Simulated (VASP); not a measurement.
# GeSb2Te4 (R3m) in VASP: single point with PBE

Aim: the single point of GeSb2Te4 with PBE.

All numbers are computed with VASP 6.6.1; they aren't measurements. Logs are shortened: lines on timing, memory, paths and dates and some standing lists are left out, and cuts for length are marked.

## 1. The cell of the first run

The structure is trigonal, space group R3m (No. 160). The conventional cell has a = 7.535 Å, b = 7.535 Å, c = 20.713 Å, α = 90.00°, β = 90.00°, γ = 120.00°. Within 3.7 Å of Ge (site symmetry 3m) lie 3 Te at 2.74 Å and 1 Sb at 3.69 Å. Within 3.8 Å of Sb (site symmetry 3m) lie 1 Sb at 2.85 Å and 3 Te at 2.98 Å and 1 Ge at 3.69 Å. Within 3.8 Å of Sb (site symmetry 3m) lie 1 Sb at 2.85 Å and 3 Te at 2.96 Å. Te (site symmetry 3m) has 6 Te at 3.77 Å and 6 Sb at 4.72 to 4.88 Å and 4 Ge at 4.73 to 5.05 Å within 5.1 Å. Within 3.6 Å of Te (site symmetry m) lie 1 Ge at 2.74 Å and 2 Sb at 2.96 to 2.98 Å.

The cell was generated, and may not be a known phase.

## 2. Single point, PBE

Contents of INCAR:

```
  ALGO = Normal
  EDIFF = 1E-6
  ENCUT = 500
  GGA = PE
  GGA_COMPAT = F
  ISIF = 2
  ISMEAR = 0
  LASPH = T
  LCHARG = F
  LREAL = F
  LWAVE = F
  NBANDS = 33
  NELM = 120
  PREC = Accurate
  SIGMA = 0.2
```

Contents of KPOINTS:

```
k-points
0
Gamma
  3 3 3
```

Contents of POSCAR:

```
GeSb2Te4
1.0
    3.7676863619      2.1752747338      6.9041914397
   -3.7676863619      2.1752747338      6.9041914397
    0.0000000000     -4.3505494721      6.9041914382
Ge Sb Te
1 2 4
Direct
    0.3913186658      0.3913186658      0.3913186658
    0.2132966866      0.2132966866      0.2132966866
    0.0755060670      0.0755060670      0.0755060670
    0.6350021844      0.6350021844      0.6350021844
    0.1442452843      0.6460917976      0.1442452843
    0.1442452843      0.1442452843      0.6460917976
    0.6460917976      0.1442452843      0.1442452843
```

Potentials or basis: VASP PAW PBE potentials, release 64 (Ge_d, Sb, Te).

Launch:

```console
$ cat potpaw_PBE.64/Ge_d/POTCAR potpaw_PBE.64/Sb/POTCAR potpaw_PBE.64/Te/POTCAR > POTCAR
$ mpirun -np 1 vasp_std > vasp.out
```

OUTCAR:

```text
EDIFF = 1E-6
   ENCUT = 500
   GGA = PE
   ISIF = 2
   ISMEAR = 0
   LASPH = T
   LREAL = F
   NELM = 120
   PREC = Accurate

 ion  position               nearest neighbor table
   1  0.391  0.391  0.391-   5 2.74   7 2.74   6 2.74
   2  0.213  0.213  0.213-   3 2.85   6 2.98   5 2.98   7 2.98
   3  0.076  0.076  0.076-   2 2.85   6 2.96   5 2.96   7 2.96
   4  0.635  0.635  0.635-
   5  0.144  0.646  0.144-   1 2.74   3 2.96   2 2.98
   6  0.144  0.144  0.646-   1 2.74   3 2.96   2 2.98
   7  0.646  0.144  0.144-   1 2.74   3 2.96   2 2.98

  LATTYP: Found a trigonal (rhomboedric) cell.
 ALAT       =     8.1605845456
 COS(alpha) =     0.5736787851

  Lattice vectors:

 A1 = (   3.7676863619,   2.1752747338,   6.9041914397)
 A2 = (  -3.7676863619,   2.1752747338,   6.9041914397)
 A3 = (   0.0000000000,  -4.3505494721,   6.9041914382)

Analysis of symmetry for initial positions (statically):
=====================================================================
 Subroutine PRICEL returns:
 Original cell was already a primitive cell.

 Routine SETGRP: Setting up the symmetry group for a
 trigonal (rhombohedral) supercell.

 Subroutine GETGRP returns: Found  6 space group operations
 (whereof  6 operations were pure point group operations)
 out of a pool of 12 trial point group operations.

The static configuration has the point symmetry C_3v.

Analysis of symmetry for dynamics (positions and initial velocities):
=====================================================================
 Subroutine PRICEL returns:
 Original cell was already a primitive cell.

 Routine SETGRP: Setting up the symmetry group for a
 trigonal (rhombohedral) supercell.

 Subroutine GETGRP returns: Found  6 space group operations
 (whereof  6 operations were pure point group operations)
 out of a pool of 12 trial point group operations.

The dynamic configuration has the point symmetry C_3v.

 Subroutine INISYM returns: Found  6 space group operations
 (whereof  6 operations are pure point group operations),
 and found     1 'primitive' translations

----------------------------------------------------------------------------------------

                                     Primitive cell

  volume of cell :     339.5103

  direct lattice vectors                    reciprocal lattice vectors
     3.767686362  2.175274734  6.904191440     0.132707437  0.076618674  0.048279851
    -3.767686362  2.175274734  6.904191440    -0.132707437  0.076618674  0.048279851
     0.000000000 -4.350549472  6.904191438     0.000000000 -0.153237349  0.048279851

  length of vectors
     8.160584546  8.160584546  8.160584546     0.160663092  0.160663092  0.160663092

  position of ions in fractional coordinates (direct lattice)
     0.391318666  0.391318666  0.391318666
     0.213296687  0.213296687  0.213296687
     0.075506067  0.075506067  0.075506067
     0.635002184  0.635002184  0.635002184
     0.144245284  0.646091798  0.144245284
     0.144245284  0.144245284  0.646091798
     0.646091798  0.144245284  0.144245284

  ion indices of the primitive-cell ions
   primitive index   ion index
                 1           1
                 2           2
                 3           3
                 4           4
                 5           5
                 6           6
                 7           7

----------------------------------------------------------------------------------------

 KPOINTS: k-points

Automatic generation of k-mesh.
 Grid dimensions read from file:
 generate k-points for:    3    3    3

 Generating k-lattice:

  Cartesian coordinates                     Fractional coordinates (reciprocal lattice)
     0.044235812  0.025539558  0.016093284     0.333333333  0.000000000  0.000000000
    -0.044235812  0.025539558  0.016093284     0.000000000  0.333333333  0.000000000
     0.000000000 -0.051079116  0.016093284    -0.000000000 -0.000000000  0.333333333

  Length of vectors
     0.053554364  0.053554364  0.053554364

  Shift w.r.t. Gamma in fractional coordinates (k-lattice)
     0.000000000  0.000000000  0.000000000

 Subroutine IBZKPT returns following result:
 ===========================================

 Found      6 irreducible k-points:

 Following reciprocal coordinates:
            Coordinates               Weight
  0.000000  0.000000  0.000000      1.000000
  0.333333  0.000000  0.000000      6.000000
  0.333333  0.333333  0.000000      6.000000
 -0.333333  0.333333  0.000000      6.000000
  0.333333  0.333333  0.333333      2.000000
 -0.333333  0.333333  0.333333      6.000000
   k-points           NKPTS =      6   k-points in BZ     NKDIM =      6   number of bands    NBANDS=     33
   number of dos      NEDOS =    301   number of ions     NIONS =      7
   total plane-waves  NPLWV = 216000
   dimension x,y,z NGX =    60 NGY =   60 NGZ =   60
   dimension x,y,z NGXF=   120 NGYF=  120 NGZF=  120
   ions per type =               1   2   4
   NGX,Y,Z   is equivalent  to a cutoff of  12.22, 12.22, 12.22 a.u.
   NGXF,Y,Z  is equivalent  to a cutoff of  24.45, 24.45, 24.45 a.u.
 SYSTEM =  unknown system
   PREC   = accura    normal or accurate (medium, high low for compatibility)
   ISTART =      0    job   : 0-new  1-cont  2-samecut
   ICHARG =      2    charge: 1-file 2-atom 10-const
   ISPIN  =      1    spin polarized calculation?
   LNONCOLLINEAR =      F non collinear calculations
   LSORBIT =      F    spin-orbit coupling
   LASPH  =      T    aspherical Exc in radial PAW
   ENCUT  =  500.0 eV  36.75 Ry    6.06 a.u.  14.88 14.88 14.88*2*pi/ulx,y,z
   NELM   =    120;   NELMIN=  2; NELMDL= -5     # of ELM steps
   EDIFF  = 0.1E-05   stopping-criterion for ELM
   LREAL  =      F    real-space projection
   EDIFFG = 0.1E-04   stopping-criterion for IOM
   NSW    =      0    number of steps for IOM
   IBRION =     -1    ionic relax: 0-MD 1-quasi-New 2-CG
   NFREE  =      0    steps in history (QN), initial steepest desc. (CG)
   ISIF   =      2    stress and relaxation
   ISYM   =      2    0-nonsym 1-usesym 2-fastsym
   POTIM  = 0.5000    time-step for ionic-motion
   TEBEG  =    0.0;   TEEND  =   0.0 temperature during run
   PSTRESS=    0.0 pullay stress
   NELECT =      48.0000    total number of electrons
   NUPDOWN=      -1.0000    fix difference up-down
   EMIN   =  10.00;   EMAX   =-10.00  energy-range for DOS
   EFERMI =   0.00;   METHOD = LEGACY
   ISMEAR =     0;   SIGMA  =   0.20  broadening in eV -4-tet -1-fermi 0-gaus
   EFERMI_NEDOS =   21; number of points for ismear=-14 and -15
   IALGO  =     38    algorithm
   IMIX   =      4    mixing-type and parameters
     AMIX     =   0.40;   BMIX     =  1.00
     AMIX_MAG =   1.60;   BMIX_MAG =  1.00
  volume/ion in A,a.u.               =      48.50       327.30
  Fermi-wavevector in a.u.,A,eV,Ry     =   0.852847  1.611646  9.896162  0.727347
  Thomas-Fermi vector in A             =   1.969198
   LORBIT       =      0    0 simple, 1 ext, 2 COOP (PROOUT), +10 PAW based schemes
   GGA     = PE    functional components
   LHFCALC =     F    Hartree Fock is set to
   AEXX    =    0.0000 exact exchange contribution
   IVDW    =     0    specifies the selected vdW correction
   LEPSILON=     F    determine dielectric tensor
   LRPA    =     F    only Hartree local field effects (RPA)
 non-spin polarized calculation
 Gauss-broadening in eV      SIGMA  =   0.20
  energy-cutoff  :      500.00
  volume of cell :      339.51
 maximum number of plane-waves:      8662
   NGX = 29   NGY = 29   NGZ = 29

 number of electron      48.0000007 magnetization

 Free energy of the ion-electron system (eV)
  ---------------------------------------------------
  ext. energy  EPLUGINS =         0.00000000
  ---------------------------------------------------
  free energy    TOTEN  =       -22.44055935 eV

  energy without entropy =      -22.30880321  energy(sigma->0) =      -22.37468128

 E-fermi :   2.0365     XC(G=0):  -7.0201

 val. band max:        2.0126834074   @ k =   0.0000   0.0000   0.0000
 cond. band min:       2.0670082833   @ k =   0.0000   0.0000   0.0000
 fundamental gap:      0.0543248759
 Fermi energy:         2.0365161253

 k-point     1 :       0.0000    0.0000    0.0000
  band No.  band energies     occupation
      1     -22.5167      2.00000
      2     -22.5167      2.00000
      3     -22.4953      2.00000
      4     -22.4953      2.00000
      5     -22.4812      2.00000
      6     -10.5996      2.00000
[... 25 lines left out ...]
     32       4.6488      0.00000
     33       6.2306      0.00000

 k-point     2 :       0.3333    0.0000    0.0000
  band No.  band energies     occupation
      1     -22.5167      2.00000
      2     -22.5167      2.00000
      3     -22.4953      2.00000
      4     -22.4953      2.00000
      5     -22.4812      2.00000
      6     -10.3763      2.00000
[... 25 lines left out ...]
     32       4.9618      0.00000
     33       6.6243      0.00000

 k-point     3 :       0.3333    0.3333    0.0000
  band No.  band energies     occupation
      1     -22.5167      2.00000
      2     -22.5167      2.00000
      3     -22.4953      2.00000
      4     -22.4953      2.00000
      5     -22.4812      2.00000
      6     -10.3417      2.00000
[... 25 lines left out ...]
     32       5.1957      0.00000
     33       6.2424      0.00000

 k-point     4 :      -0.3333    0.3333    0.0000
  band No.  band energies     occupation
      1     -22.5167      2.00000
      2     -22.5167      2.00000
      3     -22.4953      2.00000
      4     -22.4953      2.00000
      5     -22.4812      2.00000
      6     -10.1328      2.00000
[... 25 lines left out ...]
     32       5.4271      0.00000
     33       6.4408      0.00000

 k-point     5 :       0.3333    0.3333    0.3333
  band No.  band energies     occupation
      1     -22.5167      2.00000
      2     -22.5167      2.00000
      3     -22.4953      2.00000
      4     -22.4953      2.00000
      5     -22.4812      2.00000
      6     -10.5349      2.00000
[... 25 lines left out ...]
     32       5.1595      0.00000
     33       5.8886      0.00000

 k-point     6 :      -0.3333    0.3333    0.3333
  band No.  band energies     occupation
      1     -22.5167      2.00000
      2     -22.5167      2.00000
      3     -22.4953      2.00000
      4     -22.4953      2.00000
      5     -22.4812      2.00000
      6     -10.3008      2.00000
[... 25 lines left out ...]
     32       5.3054      0.00000
     33       5.8987      0.00000

------------------------ aborting loop because EDIFF is reached ----------------------------------------

  FORCE on cell =-STRESS in cart. coord.  units (eV):
  Direction    XX          YY          ZZ          XY          YZ          ZX
  --------------------------------------------------------------------------------------
  -------------------------------------------------------------------------------------
  Total       -0.0224049     -0.0224049     -0.1118059      0.0000000      0.0000000     -0.0000000
  in kB       -0.1057307     -0.1057307     -0.5276216      0.0000000      0.0000000     -0.0000000
  external PRESSURE =      -0.2463610 kB  Pullay stress =       0.0000000 kB

 VOLUME and BASIS-vectors are now :
 -----------------------------------------------------------------------------
  energy-cutoff  :      500.00
  volume of cell :      339.51
      direct lattice vectors                 reciprocal lattice vectors
     3.767686362  2.175274734  6.904191440     0.132707437  0.076618674  0.048279851
    -3.767686362  2.175274734  6.904191440    -0.132707437  0.076618674  0.048279851
     0.000000000 -4.350549472  6.904191438     0.000000000 -0.153237349  0.048279851

 POSITION                                       TOTAL-FORCE (eV/Angst)
 -----------------------------------------------------------------------------------
      0.00000     -0.00000      8.10522         0.000000     -0.000000      0.040425
      0.00000     -0.00000      4.41792         0.000000      0.000000     -0.035641
      0.00000     -0.00000      1.56393         0.000000     -0.000000      0.056648
      0.00000     -0.00000     13.15253         0.000000     -0.000000      0.048427
     -1.89080      1.09165      6.45254         0.002654     -0.001532     -0.036620
      0.00000     -2.18331      6.45254         0.000000      0.003064     -0.036620
      1.89080      1.09165      6.45254        -0.002654     -0.001532     -0.036620
 -----------------------------------------------------------------------------------
    total drift:                                0.000000      0.000000      0.000704

  FREE ENERGIE OF THE ION-ELECTRON SYSTEM (eV)
  ---------------------------------------------------
  free  energy   TOTEN  =       -22.4405593491 eV

  energy  without entropy=      -22.3088032118  energy(sigma->0) =      -22.37468128
```

Wall time 96 s (1 thread of Intel Xeon 8481C, shared host); peak memory 0.52 GiB.

Results:

| Item | Value |
| --- | --- |
| Free energy | -22.4406 eV |
| Pressure | 0.0 GPa |
| Largest force | 0.057 eV/Å |
| Band gap on the k mesh | zero (bands 24 and 25 overlap by 0.45 eV) |

Forces in eV/Å, atoms in the order of the input:
```
Ge   0.000  0.000  0.040
Sb   0.000  0.000 -0.036
Sb   0.000  0.000  0.057
Te   0.000  0.000  0.048
Te   0.003 -0.002 -0.037
Te   0.000  0.003 -0.037
Te  -0.003 -0.002 -0.037
```

Levels at points of the mesh, in eV from the Fermi level:
| k point | band 21 | band 22 | band 23 | band 24 | band 25 | band 26 | band 27 | band 28 |
| --- | --- | --- | --- | --- | --- | --- | --- | --- |
| (0.00, 0.00, 0.00) | -0.93 | -0.02 | 0.03 | 0.37 | 0.37 | 1.26 | 1.26 | 1.42 |

Caveat: spin-orbit coupling is left out, which moves the levels of the heavy elements.

The gap in the log of VASP goes by the Fermi energy; the results here count the filled bands.